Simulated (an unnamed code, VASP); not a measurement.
Two plane-wave programs on Ba

Contents of INCAR:

```
SYSTEM = Ba
  ALGO = Normal
  EDIFF = 1E-7
  ENCUT = 520
  GGA = PE
  ISIF = 2
  ISMEAR = 0
  LASPH = .True.
  LCHARG = .False.
  LREAL = .False.
  LWAVE = .False.
  NBANDS = 11
  NELM = 100
  PREC = Accurate
  SIGMA = 0.1
```

The input KPOINTS:

```
k-points
0
Gamma
  4 4 4
  0 0 0
```

The input POSCAR:

```
Ba
1.0
    4.1928295724      0.0000000000      0.0000000000
    0.0000000000      4.1928295724      0.0000000000
    0.0000000000      0.0000000000      4.2959552062
Ba
1
Direct
    0.0000000000      0.0000000000      0.0000000000
```

Input for the unnamed code:

```yaml
crystal:
  lattice:
    - [4.1928295724, 0.0, 0.0]
    - [0.0, 4.1928295724, 0.0]
    - [0.0, 0.0, 4.2959552062]
  atoms:
    - { symbol: Ba, position: [0.0, 0.0, 0.0] }
basis:
  ecutwfc: 420
kpoints:
  mp_grid: { grid: [4, 4, 4] }
hamiltonian:
  xc: pbe
scf:
  occupations: { method: gaussian, width: 0.1 }
  lower_state_search: "off"
output:
  forces: true
  stress: true
  eigenvalues: true
```

Alike in both runs: task single point; functional PBE; k mesh 4 × 4 × 4; occupations gaussian, width 0.1 eV; no spin polarisation.

|  | VASP | unnamed code |
| --- | --- | --- |
| version | VASP 6.6.1 | unnamed code |
| potentials or method | VASP PAW PBE potentials, release 64 (Ba_sv) | scalar-relativistic, plane waves, PAW |
| plane-wave cutoff (eV) | 520 | 420 |
| valence electrons in the cell | 10 | 10 |

|  | VASP | unnamed code | unnamed code less VASP |
| --- | --- | --- | --- |
| gap on the k mesh at the Fermi level (eV) | none | none | - |
| pressure (GPa) | -0.9 | -0.9 | -0.05 |
| traceless stress, the component that is largest in VASP (GPa) | -0.06 | -0.05 | +0.008 |

A gap of «none» marks a metal or a gap that the smearing closes.

The k mesh is coarse, so the values compare programs but aren't converged. Spin-orbit coupling is off throughout.
